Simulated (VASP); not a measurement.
# AlBH6 (P-1) in VASP: relaxation of cell and atoms with PBEsol

Aim: the relaxation of cell and atoms of AlBH6 with PBEsol.

Program: VASP 6.6.1. These are calculated values, not measurements. Logs are shortened: lines on timing, memory, paths and dates and some standing lists are left out, and cuts for length are marked.

### Step 1. The cell of the first run

The typed cell holds 8 atoms: a = 4.556 Å, b = 4.603 Å, c = 4.928 Å, α = 63.57°, β = 89.79°, γ = 61.79°.

### Step 2. Relaxation of cell and atoms, PBEsol

INCAR

```
PREC     = Accurate       # precision mode
ENCUT    = 600            # plane-wave cutoff, eV
EDIFF    = 1E-6           # SCF threshold, eV
ISMEAR   = -1             # smearing method
SIGMA    = 0.03           # smearing width, eV
LREAL    = False          # projectors in reciprocal space
LASPH    = True           # aspherical terms in the spheres
NELM     = 60             # most SCF steps
ALGO     = Normal         # electronic algorithm
ISIF     = 3              # what is computed and relaxed
LWAVE    = False          # write WAVECAR
LCHARG   = False          # write CHGCAR
GGA      = PS             # functional
IBRION   = 2              # ionic algorithm
NSW      = 100            # ionic steps
EDIFFG   = -0.01          # ionic threshold
```

KPOINTS

```
Automatic mesh
0
Gamma
  6 6 6
```

POSCAR

```
AlBH6
1.0
    4.5559857600      0.0000000000      0.0000000000
    2.1756801400      4.0563052400      0.0000000000
    0.0183732800      2.4789210900      4.2591306000
Al B H
1 1 6
Direct
    0.0000000000      0.0000000000      0.0000000000
    0.5000000000      0.0000000000      0.5000000000
    0.7547898900      0.8582267600      0.2459348000
    0.2452101100      0.1417732400      0.7540652000
    0.5926646800      0.5261187000      0.7362050200
    0.4073353200      0.4738813000      0.2637949800
    0.1130170000      0.1308666100      0.2491420100
    0.8869830000      0.8691333900      0.7508579900
```

Potentials or basis: VASP PAW PBE potentials, release 64 (Al, B, H).

Run with:

```
cat potpaw_PBE.64/Al/POTCAR potpaw_PBE.64/B/POTCAR potpaw_PBE.64/H/POTCAR > POTCAR
mpirun -np 1 vasp_std > vasp.out
```

OUTCAR:

```text
PREC = Accurate
   ENCUT = 600
   EDIFF = 1E-6
   ISMEAR = -1
   LREAL = False
   LASPH = True
   NELM = 60
   ISIF = 3
   GGA = PS
   IBRION = 2
   NSW = 100
   EDIFFG = -0.01

 ion  position               nearest neighbor table
   1  0.000  0.000  0.000-   7 1.76   8 1.76   3 1.77   4 1.77   5 1.99   6 1.99
   2  0.500  0.000  0.500-
   3  0.755  0.858  0.246-   1 1.77
   4  0.245  0.142  0.754-   1 1.77
   5  0.593  0.526  0.736-   1 1.99
   6  0.407  0.474  0.264-   1 1.99
   7  0.113  0.131  0.249-   1 1.76
   8  0.887  0.869  0.751-   1 1.76

  LATTYP: Found a triclinic cell.
 ALAT       =     7.8593217258
 B/A-ratio  =     0.5796919784
 C/A-ratio  =     0.6270312418
 COS(alpha) =     0.0037283137
 COS(beta)  =     0.2628109067
 COS(gamma) =     0.8565199562

  Lattice vectors:

 A1 = (  -6.7316659000,  -4.0563052400,   0.0000000000)
 A2 = (  -4.5559857600,   0.0000000000,   0.0000000000)
 A3 = (  -0.0183732800,  -2.4789210900,  -4.2591306000)

Analysis of symmetry for initial positions (statically):
=====================================================================
 Subroutine PRICEL returns:
 Original cell was already a primitive cell.

 Routine SETGRP: Setting up the symmetry group for a
 triclinic supercell.

 Subroutine GETGRP returns: Found  2 space group operations
 (whereof  2 operations were pure point group operations)
 out of a pool of  2 trial point group operations.

The static configuration has the point symmetry S_2 .

Analysis of symmetry for dynamics (positions and initial velocities):
=====================================================================
 Subroutine PRICEL returns:
 Original cell was already a primitive cell.

 Routine SETGRP: Setting up the symmetry group for a
 triclinic supercell.

 Subroutine GETGRP returns: Found  2 space group operations
 (whereof  2 operations were pure point group operations)
 out of a pool of  2 trial point group operations.

The dynamic configuration has the point symmetry S_2 .

 Subroutine INISYM returns: Found  2 space group operations
 (whereof  2 operations are pure point group operations),
 and found     1 'primitive' translations

----------------------------------------------------------------------------------------

                                     Primitive cell

[... 86 lines left out ...]
   total plane-waves  NPLWV =  57600
   dimension x,y,z NGX =    36 NGY =   40 NGZ =   40
   dimension x,y,z NGXF=    72 NGYF=   80 NGZF=   80
   ions per type =               1   1   6
   NGX,Y,Z   is equivalent  to a cutoff of  13.14, 14.45, 13.49 a.u.
   NGXF,Y,Z  is equivalent  to a cutoff of  26.27, 28.89, 26.99 a.u.
 SYSTEM =  unknown system
   PREC   = accura    normal or accurate (medium, high low for compatibility)
   ISTART =      0    job   : 0-new  1-cont  2-samecut
   ICHARG =      2    charge: 1-file 2-atom 10-const
   ISPIN  =      1    spin polarized calculation?
   LNONCOLLINEAR =      F non collinear calculations
   LSORBIT =      F    spin-orbit coupling
   LASPH  =      T    aspherical Exc in radial PAW
   ENCUT  =  600.0 eV  44.10 Ry    6.64 a.u.   9.10  9.19  9.84*2*pi/ulx,y,z
   NELM   =     60;   NELMIN=  2; NELMDL= -5     # of ELM steps
   EDIFF  = 0.1E-05   stopping-criterion for ELM
   LREAL  =      F    real-space projection
   EDIFFG = -.1E-01   stopping-criterion for IOM
   NSW    =    100    number of steps for IOM
   IBRION =      2    ionic relax: 0-MD 1-quasi-New 2-CG
   NFREE  =      1    steps in history (QN), initial steepest desc. (CG)
   ISIF   =      3    stress and relaxation
   ISYM   =      2    0-nonsym 1-usesym 2-fastsym
   POTIM  = 0.5000    time-step for ionic-motion
   TEBEG  =    0.0;   TEEND  =   0.0 temperature during run
   PSTRESS=    0.0 pullay stress
   NELECT =      12.0000    total number of electrons
   NUPDOWN=      -1.0000    fix difference up-down
   EMIN   =  10.00;   EMAX   =-10.00  energy-range for DOS
   EFERMI =   0.00;   METHOD = LEGACY
   ISMEAR =    -1;   SIGMA  =   0.03  broadening in eV -4-tet -1-fermi 0-gaus
   EFERMI_NEDOS =   21; number of points for ismear=-14 and -15
   IALGO  =     38    algorithm
   IMIX   =      4    mixing-type and parameters
     AMIX     =   0.40;   BMIX     =  1.00
     AMIX_MAG =   1.60;   BMIX_MAG =  1.00
  volume/ion in A,a.u.               =       9.84        66.40
  Fermi-wavevector in a.u.,A,eV,Ry     =   0.874562  1.652683 10.406534  0.764859
  Thomas-Fermi vector in A             =   1.994110
   LORBIT       =      0    0 simple, 1 ext, 2 COOP (PROOUT), +10 PAW based schemes
   GGA     = PS    functional components
   LHFCALC =     F    Hartree Fock is set to
   AEXX    =    0.0000 exact exchange contribution
   IVDW    =     0    specifies the selected vdW correction
   LEPSILON=     F    determine dielectric tensor
   LRPA    =     F    only Hartree local field effects (RPA)
 conjugate gradient relaxation of ions
 non-spin polarized calculation
  energy-cutoff  :      600.00
  volume of cell :       78.71
 maximum number of plane-waves:      2652
   NGX = 19   NGY = 19   NGZ = 19

--------------------------------------- Ionic step        1  -------------------------------------------

 number of electron      12.0000000 magnetization

 Free energy of the ion-electron system (eV)
  ---------------------------------------------------
  ext. energy  EPLUGINS =         0.00000000
  ---------------------------------------------------
  free energy    TOTEN  =       -25.34369237 eV

  energy without entropy =      -25.34018386  energy(sigma->0) =      -25.34193812

 E-fermi :  -0.5930     XC(G=0):  -8.2597

 val. band max:       -0.6095643426   @ k =   0.0000   0.0000   0.1667
 cond. band min:      -0.5707228953   @ k =   0.1667   0.1667   0.0000
 fundamental gap:      0.0388414473
 Fermi energy:        -0.5929710940
[... 1136 lines left out ...]
  band No.  band energies     occupation
      1      -7.8044      2.00000
      2      -5.6422      2.00000
      3      -2.7738      2.00000
      4      -2.4354      2.00000
      5       0.0899      2.00000
      6       1.2276      2.00000
      7       4.6323      0.00000
      8       5.8397      0.00000
      9       7.3266      0.00000
     10      10.6181      0.00000
     11      11.2214      0.00000

 [... further k-points ...]

[... ionic steps 4 to 19 ...]

--------------------------------------- Ionic step       20  -------------------------------------------

 number of electron      12.0000000 magnetization

------------------------ aborting loop because EDIFF is reached ----------------------------------------
[... 79 lines left out ...]
--------------------------------------- Ionic step       22  -------------------------------------------

 number of electron      12.0000000 magnetization

 Free energy of the ion-electron system (eV)
  ---------------------------------------------------
  ext. energy  EPLUGINS =         0.00000000
  ---------------------------------------------------
  free energy    TOTEN  =       -28.74173342 eV

  energy without entropy =      -28.74120835  energy(sigma->0) =      -28.74147088

 E-fermi :   2.5472     XC(G=0):  -9.8395

 val. band max:        2.4483868896   @ k =   0.1667  -0.1667   0.1667
 cond. band min:       2.5776089187   @ k =   0.0000   0.0000   0.0000
 fundamental gap:      0.1292220290
 Fermi energy:         2.5472326429
[... 371 lines left out ...]
  FREE ENERGIE OF THE ION-ELECTRON SYSTEM (eV)
  ---------------------------------------------------
  free  energy   TOTEN  =       -28.7417334165 eV

  energy  without entropy=      -28.7412083472  energy(sigma->0) =      -28.74147088

 reached required accuracy - stopping structural energy minimisation
```

CONTCAR:

```text
AlBH6
   1.00000000000000
     4.0007908060716533    0.0556616666476500   -0.0458869059796923
     1.9567354748454548    3.4967610616818332    0.0695050831441184
     0.0057395547484217    2.2193773664567069    3.6319027076422525
  Al              B               H
     1     1     6
Direct
     0.0000000000000000    0.0000000000000000    0.0000000000000000
     0.5000000000000000    0.0000000000000000    0.5000000000000000
     0.7144856299612815    0.8584683545929701    0.2773931505345000
     0.2855143700387184    0.1415316454070299    0.7226068494654998
     0.5730795117835724    0.5629934553466911    0.7230877285382382
     0.4269204882164281    0.4370065446533090    0.2769122714617618
     0.1354411434098470    0.1505498006233539    0.2770724398093285
     0.8645588565901529    0.8494501993766460    0.7229275601906714

  0.00000000E+00  0.00000000E+00  0.00000000E+00
  0.00000000E+00  0.00000000E+00  0.00000000E+00
  0.00000000E+00  0.00000000E+00  0.00000000E+00
  0.00000000E+00  0.00000000E+00  0.00000000E+00
  0.00000000E+00  0.00000000E+00  0.00000000E+00
  0.00000000E+00  0.00000000E+00  0.00000000E+00
  0.00000000E+00  0.00000000E+00  0.00000000E+00
  0.00000000E+00  0.00000000E+00  0.00000000E+00
```

Run time: 19 min. Hardware: 1 thread of Intel Xeon 6975P-C (Granite Rapids), shared host; peak memory 0.33 GiB.

What came out:

```
Free energy                           : -28.7417 eV
Relaxed volume                        : 6.20 Å³/atom
Relaxed cell                          : a = 4.001 Å, b = 4.008 Å, c = 4.256 Å, α = 61.94°, β = 90.07°, γ = 59.99°
Space group after relaxing (to 0.1 Å) : R-3 (No. 148)
Energy gained by relaxing             : 424.8 meV/atom
Ionic steps                           : 22
Pressure after relaxing               : 0.0 GPa
Largest force after relaxing          : 0.009 eV/Å
Band gap on the k mesh                : 0.13 eV (least direct gap 0.14 eV)
```

Forces on the atoms (eV/Å):
```
Al   0.000  0.000  0.000
B    0.000  0.000  0.000
H   -0.003  0.007  0.002
H    0.003 -0.007 -0.002
H   -0.003  0.005 -0.007
H    0.003 -0.005  0.007
H    0.007 -0.004  0.005
H   -0.007  0.004 -0.005
```

Stress tensor (GPa, compression positive):
```
-0.05 -0.01  0.07
-0.01 -0.07 -0.04
 0.07 -0.04  0.00
```

Step by step:
| step | energy change (eV) | largest force (eV/Å) | pressure (GPa) | volume (Å³) |
| --- | --- | --- | --- | --- |
| 1 | 0.0000 | 1.6765 | -16.89 | 78.71 |
| 2 | -1.7750 | 1.6129 | -14.61 | 67.46 |
| 3 | -1.1955 | 5.2432 | 46.89 | 40.13 |
| 4 | -2.8923 | 1.2254 | -7.22 | 57.18 |
| 5 | -3.1351 | 0.8212 | 10.90 | 47.79 |
| 6 | -3.2336 | 0.8784 | 2.24 | 51.22 |
| 7 | -3.2366 | 0.8314 | 3.55 | 50.62 |
| 8 | -3.3474 | 0.4358 | 1.97 | 51.17 |
| 9 | -3.3474 | 0.4408 | 1.96 | 51.17 |
| 10 | -3.3731 | 0.1327 | -0.57 | 52.01 |
| 11 | -3.3744 | 0.0898 | -1.26 | 52.27 |
| 12 | -3.3808 | 0.0686 | -0.86 | 51.88 |
| 13 | -3.3871 | 0.0725 | 0.15 | 51.06 |
| 14 | -3.3900 | 0.0536 | -0.06 | 50.95 |
| 15 | -3.3922 | 0.1085 | -0.49 | 50.75 |
| 16 | -3.3940 | 0.0738 | -0.34 | 50.52 |
| 17 | -3.3952 | 0.0620 | -0.07 | 50.15 |
| 18 | -3.3963 | 0.0433 | -0.06 | 50.00 |
| 19 | -3.3974 | 0.0260 | -0.01 | 49.67 |
| 20 | -3.3978 | 0.0188 | 0.01 | 49.63 |
| 21 | -3.3979 | 0.0172 | 0.03 | 49.59 |
| 22 | -3.3980 | 0.0095 | -0.04 | 49.60 |

Final structure:
```cif
data_structure
_symmetry_space_group_name_H-M 'P 1'
_symmetry_Int_Tables_number 1
_cell_length_a 4.0014
_cell_length_b 4.0076
_cell_length_c 4.2563
_cell_angle_alpha 61.938
_cell_angle_beta 90.068
_cell_angle_gamma 59.993
_cell_volume 49.60
loop_
_atom_site_label
_atom_site_type_symbol
_atom_site_fract_x
_atom_site_fract_y
_atom_site_fract_z
_atom_site_occupancy
Al1 Al 0.00000 0.00000 0.00000 1
B1 B 0.50000 0.00000 0.50000 1
H1 H 0.71449 0.85847 0.27739 1
H2 H 0.28551 0.14153 0.72261 1
H3 H 0.57308 0.56299 0.72309 1
H4 H 0.42692 0.43701 0.27691 1
H5 H 0.13544 0.15055 0.27707 1
H6 H 0.86456 0.84945 0.72293 1
```

Caveat: the volume moved by over 15 % at a fixed basis, so the end points are rough; the PAW data sets were made with another functional, which shifts forces and pressure a little. A k mesh can miss the band edges.
